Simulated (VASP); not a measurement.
# CuCNO (Cmmm) in VASP: single point with PBE

Aim: the single point of CuCNO with PBE.

Program: VASP 6.6.1. These are calculated values, not measurements. Logs are shortened: lines on timing, memory, paths and dates and some standing lists are left out, and cuts for length are marked.

**1. The cell of the first run**

It takes space group Cmmm (No. 65, orthorhombic). The conventional cell has a = 5.055 Å, b = 5.655 Å, c = 3.242 Å, α = 90.00°, β = 90.00°, γ = 90.00°. Within 2.2 Å of Cu (site symmetry mmm) lie 2 N at 1.62 Å. C (site symmetry mmm) has 2 O at 1.62 Å within 2.2 Å. N (site symmetry mmm) has 2 Cu at 1.62 Å within 2.2 Å. O (site symmetry mmm) has 2 C at 1.62 Å within 2.2 Å.

**2. Single point, PBE (Ag replaced by Cu, lengths x 0.978, strained)**

INCAR

```
SYSTEM = CuCNO
  ALGO = Normal
  EDIFF = 1E-7
  ENCUT = 520
  GGA = PE
  ISIF = 2
  ISMEAR = 0
  LASPH = .TRUE.
  LCHARG = .TRUE.
  LELF = .TRUE.
  LREAL = .FALSE.
  LVHAR = .TRUE.
  LWAVE = .FALSE.
  NBANDS = 21
  NELM = 100
  PREC = Accurate
  SIGMA = 0.1
```

KPOINTS

```
k-points
0
G
  12 12 14
  0 0 0
```

POSCAR

```
CuCNO
1.0
    2.5274977037     -2.8277428737      0.0000000000
    2.5274977037      2.8277428737      0.0000000000
    0.0000000000      0.0000000000      3.2419241911
Cu C N O
1 1 1 1
Direct
    0.0000000000      0.0000000000      0.0000000000
    0.5000000000      0.5000000000      0.0000000000
    0.0000000000      0.0000000000      0.5000000000
    0.5000000000      0.5000000000      0.5000000000
```

Potentials or basis: VASP PAW PBE potentials, release 64 (Cu, C, N, O).

Started as:

```bash
cat potpaw_PBE.64/Cu/POTCAR potpaw_PBE.64/C/POTCAR potpaw_PBE.64/N/POTCAR potpaw_PBE.64/O/POTCAR > POTCAR
mpirun -np 1 vasp_std > vasp.out
```

OUTCAR:

```text
SYSTEM = CuCNO
   EDIFF = 1E-7
   ENCUT = 520
   GGA = PE
   ISIF = 2
   ISMEAR = 0
   LASPH = .TRUE.
   LREAL = .FALSE.
   NELM = 100
   PREC = Accurate

 ion  position               nearest neighbor table
   1  0.000  0.000  0.000-   3 1.62   3 1.62
   2  0.500  0.500  0.000-   4 1.62   4 1.62
   3  0.000  0.000  0.500-   1 1.62   1 1.62
   4  0.500  0.500  0.500-   2 1.62   2 1.62

  LATTYP: Found a base centered orthorhombic cell.
 ALAT       =     5.0549954074
 B/A-ratio  =     1.1187914709
 C/A-ratio  =     0.6413307886

  Lattice vectors:

 A1 = (   2.5274977037,  -2.8277428737,   0.0000000000)
 A2 = (   2.5274977037,   2.8277428737,   0.0000000000)
 A3 = (   0.0000000000,   0.0000000000,   3.2419241911)

Analysis of symmetry for initial positions (statically):
=====================================================================
 Subroutine PRICEL returns:
 Original cell was already a primitive cell.

 Routine SETGRP: Setting up the symmetry group for a
 base centered orthorhombic supercell.

 Subroutine GETGRP returns: Found  8 space group operations
 (whereof  8 operations were pure point group operations)
 out of a pool of  8 trial point group operations.

The static configuration has the point symmetry D_2h.

Analysis of symmetry for dynamics (positions and initial velocities):
=====================================================================
 Subroutine PRICEL returns:
 Original cell was already a primitive cell.

 Routine SETGRP: Setting up the symmetry group for a
 base centered orthorhombic supercell.

 Subroutine GETGRP returns: Found  8 space group operations
 (whereof  8 operations were pure point group operations)
 out of a pool of  8 trial point group operations.

The dynamic configuration has the point symmetry D_2h.

 Subroutine INISYM returns: Found  8 space group operations
 (whereof  8 operations are pure point group operations),
 and found     1 'primitive' translations

----------------------------------------------------------------------------------------

                                     Primitive cell

  volume of cell :      46.3408

  direct lattice vectors                    reciprocal lattice vectors
     2.527497704 -2.827742874  0.000000000     0.197824116 -0.176819471  0.000000000
     2.527497704  2.827742874  0.000000000     0.197824116  0.176819471  0.000000000
     0.000000000  0.000000000  3.241924191     0.000000000  0.000000000  0.308458786

  length of vectors
     3.792673780  3.792673780  3.241924191     0.265329053  0.265329053  0.308458786

  position of ions in fractional coordinates (direct lattice)
     0.000000000  0.000000000  0.000000000
     0.500000000  0.500000000  0.000000000
     0.000000000  0.000000000  0.500000000
     0.500000000  0.500000000  0.500000000

  ion indices of the primitive-cell ions
   primitive index   ion index
                 1           1
                 2           2
                 3           3
                 4           4

----------------------------------------------------------------------------------------

 KPOINTS: k-points

Automatic generation of k-mesh.
 Grid dimensions read from file:
 generate k-points for:   12   12   14

 Generating k-lattice:

  Cartesian coordinates                     Fractional coordinates (reciprocal lattice)
     0.016485343 -0.014734956  0.000000000     0.083333333  0.000000000  0.000000000
     0.016485343  0.014734956  0.000000000     0.000000000  0.083333333  0.000000000
     0.000000000  0.000000000  0.022032770     0.000000000  0.000000000  0.071428571

  Length of vectors
     0.022110754  0.022110754  0.022032770

  Shift w.r.t. Gamma in fractional coordinates (k-lattice)
     0.000000000  0.000000000  0.000000000

 Subroutine IBZKPT returns following result:
 ===========================================

 Found    344 irreducible k-points:

 Following reciprocal coordinates:
            Coordinates               Weight
  0.000000  0.000000  0.000000      1.000000
  0.083333  0.000000  0.000000      4.000000
  0.166667  0.000000  0.000000      4.000000
  0.250000  0.000000  0.000000      4.000000
  0.333333  0.000000  0.000000      4.000000
  0.416667  0.000000  0.000000      4.000000
[... 16 lines left out ...]
  0.500000  0.166667  0.000000      4.000000
 -0.416667  0.166667  0.000000      4.000000
 [... further k-points ...]
   k-points           NKPTS =    344   k-points in BZ     NKDIM =    344   number of bands    NBANDS=     21
   number of dos      NEDOS =    301   number of ions     NIONS =      4
   total plane-waves  NPLWV =  18816
   dimension x,y,z NGX =    28 NGY =   28 NGZ =   24
   dimension x,y,z NGXF=    56 NGYF=   56 NGZF=   48
   ions per type =               1   1   1   1
   NGX,Y,Z   is equivalent  to a cutoff of  12.27, 12.27, 12.31 a.u.
   NGXF,Y,Z  is equivalent  to a cutoff of  24.55, 24.55, 24.61 a.u.
 SYSTEM =  CuCNO
   PREC   = accura    normal or accurate (medium, high low for compatibility)
   ISTART =      0    job   : 0-new  1-cont  2-samecut
   ICHARG =      2    charge: 1-file 2-atom 10-const
   ISPIN  =      1    spin polarized calculation?
   LNONCOLLINEAR =      F non collinear calculations
   LSORBIT =      F    spin-orbit coupling
   LASPH  =      T    aspherical Exc in radial PAW
   ENCUT  =  520.0 eV  38.22 Ry    6.18 a.u.   7.05  7.05  6.03*2*pi/ulx,y,z
   NELM   =    100;   NELMIN=  2; NELMDL= -5     # of ELM steps
   EDIFF  = 0.1E-06   stopping-criterion for ELM
   LREAL  =      F    real-space projection
   EDIFFG = 0.1E-05   stopping-criterion for IOM
   NSW    =      0    number of steps for IOM
   IBRION =     -1    ionic relax: 0-MD 1-quasi-New 2-CG
   NFREE  =      0    steps in history (QN), initial steepest desc. (CG)
   ISIF   =      2    stress and relaxation
   ISYM   =      2    0-nonsym 1-usesym 2-fastsym
   POTIM  = 0.5000    time-step for ionic-motion
   TEBEG  =    0.0;   TEEND  =   0.0 temperature during run
   PSTRESS=    0.0 pullay stress
   NELECT =      26.0000    total number of electrons
   NUPDOWN=      -1.0000    fix difference up-down
   EMIN   =  10.00;   EMAX   =-10.00  energy-range for DOS
   EFERMI =   0.00;   METHOD = LEGACY
   ISMEAR =     0;   SIGMA  =   0.10  broadening in eV -4-tet -1-fermi 0-gaus
   EFERMI_NEDOS =   21; number of points for ismear=-14 and -15
   IALGO  =     38    algorithm
   IMIX   =      4    mixing-type and parameters
     AMIX     =   0.40;   BMIX     =  1.00
     AMIX_MAG =   1.60;   BMIX_MAG =  1.00
  volume/ion in A,a.u.               =      11.59        78.18
  Fermi-wavevector in a.u.,A,eV,Ry     =   1.350241  2.551586 24.805488  1.823152
  Thomas-Fermi vector in A             =   2.477762
   LORBIT       =      0    0 simple, 1 ext, 2 COOP (PROOUT), +10 PAW based schemes
   GGA     = PE    functional components
   LHFCALC =     F    Hartree Fock is set to
   AEXX    =    0.0000 exact exchange contribution
   IVDW    =     0    specifies the selected vdW correction
   LEPSILON=     F    determine dielectric tensor
   LRPA    =     F    only Hartree local field effects (RPA)
 non-spin polarized calculation
 Gauss-broadening in eV      SIGMA  =   0.10
  energy-cutoff  :      520.00
  volume of cell :       46.34
 maximum number of plane-waves:      1274
   NGX = 15   NGY = 15   NGZ = 13

 number of electron      25.9999984 magnetization

 Free energy of the ion-electron system (eV)
  ---------------------------------------------------
  ext. energy  EPLUGINS =         0.00000000
  ---------------------------------------------------
  free energy    TOTEN  =       -18.29865433 eV

  energy without entropy =      -18.28572990  energy(sigma->0) =      -18.29219212

 E-fermi :   2.8005     XC(G=0): -10.4466

 val. band max:        2.7993480729   @ k =  -0.3333   0.2500   0.2857
 cond. band min:       2.8013201694   @ k =  -0.1667   0.1667   0.1429
 fundamental gap:      0.0019720965
 Fermi energy:         2.8004624125

 k-point     1 :       0.0000    0.0000    0.0000
  band No.  band energies     occupation
      1     -17.0935      2.00000
      2     -12.1514      2.00000
      3      -5.6799      2.00000
      4      -3.6450      2.00000
      5      -2.5854      2.00000
      6      -1.7797      2.00000
[... 13 lines left out ...]
     20      16.0411      0.00000
     21      16.2727      0.00000

 k-point     2 :       0.0833    0.0000    0.0000
  band No.  band energies     occupation
      1     -17.0854      2.00000
      2     -12.1629      2.00000
      3      -5.6777      2.00000
      4      -3.6248      2.00000
      5      -2.5818      2.00000
      6      -1.8256      2.00000
[... 13 lines left out ...]
     20      15.6057      0.00000
     21      16.7791      0.00000

 k-point     3 :       0.1667    0.0000    0.0000
  band No.  band energies     occupation
      1     -17.0630      2.00000
      2     -12.1947      2.00000
      3      -5.6718      2.00000
      4      -3.5649      2.00000
      5      -2.5832      2.00000
      6      -1.9283      2.00000
[... 13 lines left out ...]
     20      15.1762      0.00000
     21      16.8234      0.00000
[... 457 lines left out ...]
 k-point    23 :       0.5000    0.1667    0.0000
  band No.  band energies     occupation
      1     -16.9571      2.00000
      2     -12.2924      2.00000
      3      -5.6374      2.00000
      4      -3.1085      2.00000
      5      -3.0443      2.00000
      6      -2.3756      2.00000
[... 13 lines left out ...]
     20      14.7389      0.00000
     21      17.6099      0.00000

 k-point    24 :      -0.4167    0.1667    0.0000
  band No.  band energies     occupation
      1     -16.9703      2.00000
      2     -12.2644      2.00000
      3      -5.6392      2.00000
      4      -3.2512      2.00000
      5      -2.9895      2.00000
      6      -2.3307      2.00000
[... 13 lines left out ...]
     20      14.7324      0.00000
     21      17.6296      0.00000

 [... further k-points ...]

------------------------ aborting loop because EDIFF is reached ----------------------------------------

  FORCE on cell =-STRESS in cart. coord.  units (eV):
  Direction    XX          YY          ZZ          XY          YZ          ZX
  --------------------------------------------------------------------------------------
  -------------------------------------------------------------------------------------
  Total        1.4743337      0.9305843      3.3523780      0.0000000      0.0000000      0.0000000
  in kB       50.9733092     32.1738308    115.9044271      0.0000000      0.0000000      0.0000000
  external PRESSURE =      66.3505223 kB  Pullay stress =       0.0000000 kB

 VOLUME and BASIS-vectors are now :
 -----------------------------------------------------------------------------
  energy-cutoff  :      520.00
  volume of cell :       46.34
      direct lattice vectors                 reciprocal lattice vectors
     2.527497704 -2.827742874  0.000000000     0.197824116 -0.176819471  0.000000000
     2.527497704  2.827742874  0.000000000     0.197824116  0.176819471  0.000000000
     0.000000000  0.000000000  3.241924191     0.000000000  0.000000000  0.308458786

 POSITION                                       TOTAL-FORCE (eV/Angst)
 -----------------------------------------------------------------------------------
      0.00000      0.00000      0.00000         0.000000     -0.000000      0.000000
      2.52750      0.00000      0.00000        -0.000000     -0.000000      0.000000
      0.00000      0.00000      1.62096        -0.000000     -0.000000      0.000000
      2.52750      0.00000      1.62096         0.000000      0.000000      0.000000
 -----------------------------------------------------------------------------------
    total drift:                                0.000000      0.000000      0.000000

  FREE ENERGIE OF THE ION-ELECTRON SYSTEM (eV)
  ---------------------------------------------------
  free  energy   TOTEN  =       -18.2986543327 eV

  energy  without entropy=      -18.2857298992  energy(sigma->0) =      -18.29219212
```

Run time: 3.5 min. Hardware: 1 thread of Intel Xeon Platinum 8488C (Sapphire Rapids), shared host; peak memory 0.44 GiB.

What came out:

```
Free energy            : -18.2987 eV
Pressure               : 6.6 GPa
Band gap on the k mesh : zero (bands 13 and 14 overlap by 2.81 eV)
```

Stress tensor (GPa, compression positive):
```
 5.10  0.00  0.00
 0.00  3.22  0.00
 0.00  0.00 11.59
```

Caveat: the cell differs from its parent crystal (Ag replaced by Cu, lengths x 0.978, strained); the cell stands under pressure.
